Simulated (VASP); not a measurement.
# MnO (I4/mmm) in VASP: notebook

The runs below take MnO through single point, with PBE.

Everything below comes from runs of VASP 6.6.1. Logs are shortened: lines on timing, memory, paths and dates and some standing lists are left out, and cuts for length are marked.

### Step 1. The cell of the first run

It takes space group I4/mmm (No. 139, tetragonal). The conventional cell has a = 3.142 Å, b = 3.142 Å, c = 4.311 Å, α = 90.00°, β = 90.00°, γ = 90.00°. Mn (site symmetry 4/mmm) has 6 O at 2.16 to 2.22 Å within 2.9 Å. Within 2.9 Å of O (site symmetry 4/mmm) lie 6 Mn at 2.16 to 2.22 Å.

### Step 2. Single point, PBE, collinear spin, ferromagnetic start (zz strain of -3 %)

The input, INCAR:

```
  PREC = Accurate
  ENCUT = 520
  EDIFF = 1E-6
  ISMEAR = -1
  SIGMA = 0.05
  LREAL = F
  LASPH = T
  NELM = 150
  ALGO = Normal
  ISIF = 2
  LWAVE = F
  LCHARG = F
  ISPIN = 2
  MAGMOM = 4 0
  LORBIT = 11
  LMAXMIX = 4
  GGA = PE
  NBANDS = 20
```

The input, KPOINTS:

```
regular mesh
0
Gamma
  16 16 16
```

The input, POSCAR:

```
MnO
1.0
    0.0000000000      2.2220000000      2.1553400000
    2.2220000000      0.0000000000      2.1553400000
    2.2220000000      2.2220000000      0.0000000000
Mn O
1 1
Direct
    0.0000000000      0.0000000000      0.0000000000
    0.5000000000      0.5000000000      0.5000000000
```

Potentials or basis: VASP PAW PBE potentials, release 64 (Mn_pv, O).

Command:

```
$ cat potpaw_PBE.64/Mn_pv/POTCAR potpaw_PBE.64/O/POTCAR > POTCAR
$ mpirun -np 1 vasp_std > vasp.out
```

OUTCAR:

```text
PREC = Accurate
   ENCUT = 520
   EDIFF = 1E-6
   ISMEAR = -1
   LREAL = F
   LASPH = T
   NELM = 150
   ISIF = 2
   ISPIN = 2
   LORBIT = 11
   GGA = PE

 ion  position               nearest neighbor table
   1  0.000  0.000  0.000-   2 2.16   2 2.16   2 2.22   2 2.22   2 2.22   2 2.22
   2  0.500  0.500  0.500-   1 2.16   1 2.16   1 2.22   1 2.22   1 2.22   1 2.22

  LATTYP: Found a body centered tetragonal cell.
 ALAT       =     3.1423825356
 C/A-ratio  =     1.3717871555

  Lattice vectors:

 A1 = (   0.0000000000,  -2.2220000000,  -2.1553400000)
 A2 = (   0.0000000000,   2.2220000000,  -2.1553400000)
 A3 = (   2.2220000000,   0.0000000000,   2.1553400000)

Analysis of symmetry for initial positions (statically):
=====================================================================
 Subroutine PRICEL returns:
 Original cell was already a primitive cell.

 Routine SETGRP: Setting up the symmetry group for a
 body centered tetragonal supercell.

 Subroutine GETGRP returns: Found 16 space group operations
 (whereof 16 operations were pure point group operations)
 out of a pool of 16 trial point group operations.

The static configuration has the point symmetry D_4h.

Analysis of symmetry for dynamics (positions and initial velocities):
=====================================================================
 Subroutine PRICEL returns:
 Original cell was already a primitive cell.

 Routine SETGRP: Setting up the symmetry group for a
 body centered tetragonal supercell.

 Subroutine GETGRP returns: Found 16 space group operations
 (whereof 16 operations were pure point group operations)
 out of a pool of 16 trial point group operations.

The dynamic configuration has the point symmetry D_4h.

Analysis of structural, dynamic, and magnetic symmetry:
=====================================================================
 Subroutine PRICEL returns:
 Original cell was already a primitive cell.

 Routine SETGRP: Setting up the symmetry group for a
 body centered tetragonal supercell.

 Subroutine GETGRP returns: Found 16 space group operations
 (whereof 16 operations were pure point group operations)
 out of a pool of 16 trial point group operations.

The overall configuration has the point symmetry D_4h.

 Subroutine INISYM returns: Found 16 space group operations
 (whereof 16 operations are pure point group operations),
 and found     1 'primitive' translations

----------------------------------------------------------------------------------------

                                     Primitive cell

  volume of cell :      21.2831

  direct lattice vectors                    reciprocal lattice vectors
     0.000000000  2.222000000  2.155340000    -0.225022502  0.225022502  0.231981961
     2.222000000  0.000000000  2.155340000     0.225022502 -0.225022502  0.231981961
     2.222000000  2.222000000  0.000000000     0.225022502  0.225022502 -0.231981961

  length of vectors
     3.095605678  3.095605678  3.142382536     0.393809451  0.393809451  0.393809451

  position of ions in fractional coordinates (direct lattice)
     0.000000000  0.000000000  0.000000000
     0.500000000  0.500000000  0.500000000

  ion indices of the primitive-cell ions
   primitive index   ion index
                 1           1
                 2           2

----------------------------------------------------------------------------------------

 KPOINTS: regular mesh

Automatic generation of k-mesh.
 Grid dimensions read from file:
 generate k-points for:   16   16   16

 Generating k-lattice:

  Cartesian coordinates                     Fractional coordinates (reciprocal lattice)
    -0.014063906  0.014063906  0.014498873     0.062500000  0.000000000  0.000000000
     0.014063906 -0.014063906  0.014498873     0.000000000  0.062500000  0.000000000
     0.014063906  0.014063906 -0.014498873     0.000000000  0.000000000  0.062500000

  Length of vectors
     0.024613091  0.024613091  0.024613091

  Shift w.r.t. Gamma in fractional coordinates (k-lattice)
     0.000000000  0.000000000  0.000000000

 Subroutine IBZKPT returns following result:
 ===========================================

 Found    349 irreducible k-points:

 Following reciprocal coordinates:
            Coordinates               Weight
  0.000000  0.000000  0.000000      1.000000
  0.062500  0.000000  0.000000      8.000000
  0.125000  0.000000  0.000000      8.000000
  0.187500  0.000000  0.000000      8.000000
  0.250000  0.000000  0.000000      8.000000
  0.312500  0.000000  0.000000      8.000000
[... 16 lines left out ...]
 -0.125000  0.062500  0.000000      8.000000
 -0.062500  0.062500  0.000000      4.000000
 [... further k-points ...]
   k-points           NKPTS =    349   k-points in BZ     NKDIM =    349   number of bands    NBANDS=     20
   number of dos      NEDOS =    301   number of ions     NIONS =      2
   total plane-waves  NPLWV =  13824
   dimension x,y,z NGX =    24 NGY =   24 NGZ =   24
   dimension x,y,z NGXF=    48 NGYF=   48 NGZF=   48
   ions per type =               1   1
   NGX,Y,Z   is equivalent  to a cutoff of  12.89, 12.89, 12.70 a.u.
   NGXF,Y,Z  is equivalent  to a cutoff of  25.78, 25.78, 25.39 a.u.
 SYSTEM =  unknown system
   PREC   = accura    normal or accurate (medium, high low for compatibility)
   ISTART =      0    job   : 0-new  1-cont  2-samecut
   ICHARG =      2    charge: 1-file 2-atom 10-const
   ISPIN  =      2    spin polarized calculation?
   LNONCOLLINEAR =      F non collinear calculations
   LSORBIT =      F    spin-orbit coupling
   LASPH  =      T    aspherical Exc in radial PAW
   ENCUT  =  520.0 eV  38.22 Ry    6.18 a.u.   5.76  5.76  5.84*2*pi/ulx,y,z
   NELM   =    150;   NELMIN=  2; NELMDL= -5     # of ELM steps
   EDIFF  = 0.1E-05   stopping-criterion for ELM
   LREAL  =      F    real-space projection
   EDIFFG = 0.1E-04   stopping-criterion for IOM
   NSW    =      0    number of steps for IOM
   IBRION =     -1    ionic relax: 0-MD 1-quasi-New 2-CG
   NFREE  =      0    steps in history (QN), initial steepest desc. (CG)
   ISIF   =      2    stress and relaxation
   ISYM   =      2    0-nonsym 1-usesym 2-fastsym
   POTIM  = 0.5000    time-step for ionic-motion
   TEBEG  =    0.0;   TEEND  =   0.0 temperature during run
   PSTRESS=    0.0 pullay stress
   NELECT =      19.0000    total number of electrons
   NUPDOWN=      -1.0000    fix difference up-down
   EMIN   =  10.00;   EMAX   =-10.00  energy-range for DOS
   EFERMI =   0.00;   METHOD = LEGACY
   ISMEAR =    -1;   SIGMA  =   0.05  broadening in eV -4-tet -1-fermi 0-gaus
   EFERMI_NEDOS =   21; number of points for ismear=-14 and -15
   IALGO  =     38    algorithm
   IMIX   =      4    mixing-type and parameters
     AMIX     =   0.40;   BMIX     =  1.00
     AMIX_MAG =   1.60;   BMIX_MAG =  1.00
  volume/ion in A,a.u.               =      10.64        71.81
  Fermi-wavevector in a.u.,A,eV,Ry     =   1.576333  2.978838 33.808122  2.484827
  Thomas-Fermi vector in A             =   2.677182
   LORBIT       =     11    0 simple, 1 ext, 2 COOP (PROOUT), +10 PAW based schemes
   GGA     = PE    functional components
   LHFCALC =     F    Hartree Fock is set to
   AEXX    =    0.0000 exact exchange contribution
   IVDW    =     0    specifies the selected vdW correction
   LEPSILON=     F    determine dielectric tensor
   LRPA    =     F    only Hartree local field effects (RPA)
 spin polarized calculation
  energy-cutoff  :      520.00
  volume of cell :       21.28
 maximum number of plane-waves:       588
   NGX = 11   NGY = 11   NGZ = 11

 number of electron      19.0000004 magnetization       4.6762166

 Free energy of the ion-electron system (eV)
  ---------------------------------------------------
  ext. energy  EPLUGINS =         0.00000000
  ---------------------------------------------------
  free energy    TOTEN  =       -16.39783968 eV

  energy without entropy =      -16.39004543  energy(sigma->0) =      -16.39394255

 E-fermi :   7.9594     XC(G=0): -12.0468

 val. band max:        7.9509687720   @ k =  -0.2500   0.1875   0.0000
 cond. band min:       7.9630779463   @ k =  -0.3750   0.1250   0.0625
 fundamental gap:      0.0121091743
 Fermi energy:         7.9594401922

 spin component 1

 k-point     1 :       0.0000    0.0000    0.0000
  band No.  band energies     occupation
      1     -42.4182      1.00000
      2     -42.4113      1.00000
      3     -42.4113      1.00000
      4     -12.6252      1.00000
      5       3.9854      1.00000
      6       4.0437      1.00000
[... 12 lines left out ...]
     19      27.8570      0.00000
     20      29.0116      0.00000

 k-point     2 :       0.0625    0.0000    0.0000
  band No.  band energies     occupation
      1     -42.4196      1.00000
      2     -42.4129      1.00000
      3     -42.4117      1.00000
      4     -12.5893      1.00000
      5       3.6062      1.00000
      6       3.7525      1.00000
[... 12 lines left out ...]
     19      27.9342      0.00000
     20      28.9723      0.00000

 k-point     3 :       0.1250    0.0000    0.0000
  band No.  band energies     occupation
      1     -42.4258      1.00000
      2     -42.4154      1.00000
      3     -42.4129      1.00000
      4     -12.4858      1.00000
      5       2.8244      1.00000
      6       3.2835      1.00000
[... 12 lines left out ...]
     19      27.6065      0.00000
     20      29.8657      0.00000

 k-point     4 :       0.1875    0.0000    0.0000
  band No.  band energies     occupation
      1     -42.4371      1.00000
      2     -42.4173      1.00000
      3     -42.4147      1.00000
      4     -12.3262      1.00000
      5       1.9666      1.00000
      6       2.8132      1.00000
[... 429 lines left out ...]
 k-point    23 :      -0.1250    0.0625    0.0000
  band No.  band energies     occupation
      1     -42.4276      1.00000
      2     -42.4205      1.00000
      3     -42.4129      1.00000
      4     -12.4178      1.00000
      5       2.3966      1.00000
      6       2.9945      1.00000
[... 12 lines left out ...]
     19      28.2422      0.00000
     20      31.1958      0.00000

 k-point    24 :      -0.0625    0.0625    0.0000
  band No.  band energies     occupation
      1     -42.4203      1.00000
      2     -42.4174      1.00000
      3     -42.4119      1.00000
      4     -12.5353      1.00000
      5       3.1143      1.00000
      6       3.4287      1.00000
[... 12 lines left out ...]
     19      27.9993      0.00000
     20      30.1722      0.00000

 [... further k-points ...]

 spin component 2

 k-point     1 :       0.0000    0.0000    0.0000
  band No.  band energies     occupation
      1     -37.8626      1.00000
      2     -37.8112      1.00000
      3     -37.8112      1.00000
      4     -12.1897      1.00000
      5       4.3303      1.00000
      6       4.4409      1.00000
[... 12 lines left out ...]
     19      30.1834      0.00000
     20      31.3062      0.00000

 k-point     2 :       0.0625    0.0000    0.0000
  band No.  band energies     occupation
      1     -37.8642      1.00000
      2     -37.8135      1.00000
      3     -37.8117      1.00000
      4     -12.1546      1.00000
      5       4.1257      1.00000
      6       4.2999      1.00000
[... 12 lines left out ...]
     19      30.0567      0.00000
     20      31.1350      0.00000

 k-point     3 :       0.1250    0.0000    0.0000
  band No.  band energies     occupation
      1     -37.8693      1.00000
      2     -37.8196      1.00000
      3     -37.8132      1.00000
      4     -12.0538      1.00000
      5       3.5051      1.00000
      6       4.0669      1.00000
[... 12 lines left out ...]
     19      29.4460      0.00000
     20      31.8263      0.00000

 k-point     4 :       0.1875    0.0000    0.0000
  band No.  band energies     occupation
      1     -37.8785      1.00000
      2     -37.8270      1.00000
      3     -37.8154      1.00000
      4     -11.8986      1.00000
      5       2.7338      1.00000
      6       3.7720      1.00000
[... 429 lines left out ...]
 k-point    23 :      -0.1250    0.0625    0.0000
  band No.  band energies     occupation
      1     -37.8698      1.00000
      2     -37.8277      1.00000
      3     -37.8131      1.00000
      4     -11.9876      1.00000
      5       3.1676      1.00000
      6       3.9584      1.00000
[... 12 lines left out ...]
     19      29.9633      0.00000
     20      33.1264      0.00000

 k-point    24 :      -0.0625    0.0625    0.0000
  band No.  band energies     occupation
      1     -37.8653      1.00000
      2     -37.8190      1.00000
      3     -37.8119      1.00000
      4     -12.1020      1.00000
      5       3.7996      1.00000
      6       4.1849      1.00000
[... 12 lines left out ...]
     19      29.9407      0.00000
     20      32.3256      0.00000

 [... further k-points ...]

------------------------ aborting loop because EDIFF is reached ----------------------------------------

  FORCE on cell =-STRESS in cart. coord.  units (eV):
  Direction    XX          YY          ZZ          XY          YZ          ZX
  --------------------------------------------------------------------------------------
  -------------------------------------------------------------------------------------
  Total        0.4662755      0.4662755      0.5374985      0.0000000     -0.0000000      0.0000000
  in kB       35.1009827     35.1009827     40.4626162      0.0000000     -0.0000000      0.0000000
  external PRESSURE =      36.8881939 kB  Pullay stress =       0.0000000 kB

 VOLUME and BASIS-vectors are now :
 -----------------------------------------------------------------------------
  energy-cutoff  :      520.00
  volume of cell :       21.28
      direct lattice vectors                 reciprocal lattice vectors
     0.000000000  2.222000000  2.155340000    -0.225022502  0.225022502  0.231981961
     2.222000000  0.000000000  2.155340000     0.225022502 -0.225022502  0.231981961
     2.222000000  2.222000000  0.000000000     0.225022502  0.225022502 -0.231981961

 POSITION                                       TOTAL-FORCE (eV/Angst)
 -----------------------------------------------------------------------------------
      0.00000      0.00000      0.00000         0.000000      0.000000      0.000000
      2.22200      2.22200      2.15534        -0.000000     -0.000000     -0.000000
 -----------------------------------------------------------------------------------
    total drift:                                0.000000     -0.000000     -0.000000

  FREE ENERGIE OF THE ION-ELECTRON SYSTEM (eV)
  ---------------------------------------------------
  free  energy   TOTEN  =       -16.3978396752 eV

  energy  without entropy=      -16.3900454280  energy(sigma->0) =      -16.39394255

 total charge

# of ion       s       p       d       tot
------------------------------------------
    1        0.208   6.187   4.996  11.391
    2        1.562   3.426   0.000   4.988
--------------------------------------------------
tot          1.770   9.613   4.996  16.379

 magnetization (x)

# of ion       s       p       d       tot
------------------------------------------
    1        0.034   0.026   4.198   4.258
    2        0.031   0.165   0.000   0.196
--------------------------------------------------
tot          0.065   0.191   4.198   4.454
```

Run time: 2.4 min. Hardware: 1 thread of Intel Xeon Platinum 8559C (Emerald Rapids), shared host; peak memory 0.32 GiB.

What came out:

| Property | Result |
| --- | --- |
| Free energy | -16.3978 eV |
| Pressure | 3.7 GPa |
| Net moment | 4.68 μB per cell |
| Site moments | Mn +4.26; O +0.20 μB |
| Valence electrons inside the program's atomic spheres | Mn 11.39; O 4.99 |

Stress tensor (GPa, compression positive):
```
3.51 0.00 0.00
0.00 3.51 0.00
0.00 0.00 4.05
```

Levels at points of the mesh, in eV from the Fermi level:
Spin up:
| k point | band 9 | band 10 | band 11 | band 12 | band 13 | band 14 | band 15 | band 16 |
| --- | --- | --- | --- | --- | --- | --- | --- | --- |
| (0.00, 0.00, 0.00) | -3.31 | -3.17 | -2.77 | -2.68 | -0.37 | 14.06 | 16.57 | 16.60 |
| (0.50, 0.00, 0.00) | -2.29 | -1.86 | 0.13 | 0.41 | 3.52 | 7.99 | 11.75 | 12.44 |
| (0.50, 0.50, 0.00) | -2.26 | -2.03 | -2.03 | -1.82 | 5.27 | 8.20 | 10.32 | 13.76 |
| (0.50, 0.00, 0.50) | -2.28 | -2.06 | -2.00 | -1.87 | 5.23 | 7.84 | 10.70 | 13.85 |
Spin down:
```tsv
k point	band 3	band 4	band 5	band 6	band 7	band 8	band 9	band 10	band 11	band 12
(0.00, 0.00, 0.00)	-45.77	-20.15	-3.63	-3.52	-3.52	0.55	0.55	0.73	0.75	1.25
(0.50, 0.00, 0.00)	-45.78	-19.12	-7.68	-5.15	-5.08	1.85	1.90	1.93	3.56	3.75
(0.50, 0.50, 0.00)	-45.81	-19.14	-6.66	-4.60	-4.60	-1.04	1.95	2.15	2.35	2.35
(0.50, 0.00, 0.50)	-45.80	-19.19	-6.71	-4.63	-4.43	-1.03	1.85	2.16	2.31	2.39
```

Caveat: the cell differs from its parent crystal (zz strain of -3 %); the cell stands under pressure; a cell with one magnetic atom can't hold antiferromagnetic order, which such compounds often take; semilocal functionals often make such compounds metallic where correlation or magnetic order opens a gap, which also shifts bond lengths.

(Continued in part 2 of 2.)
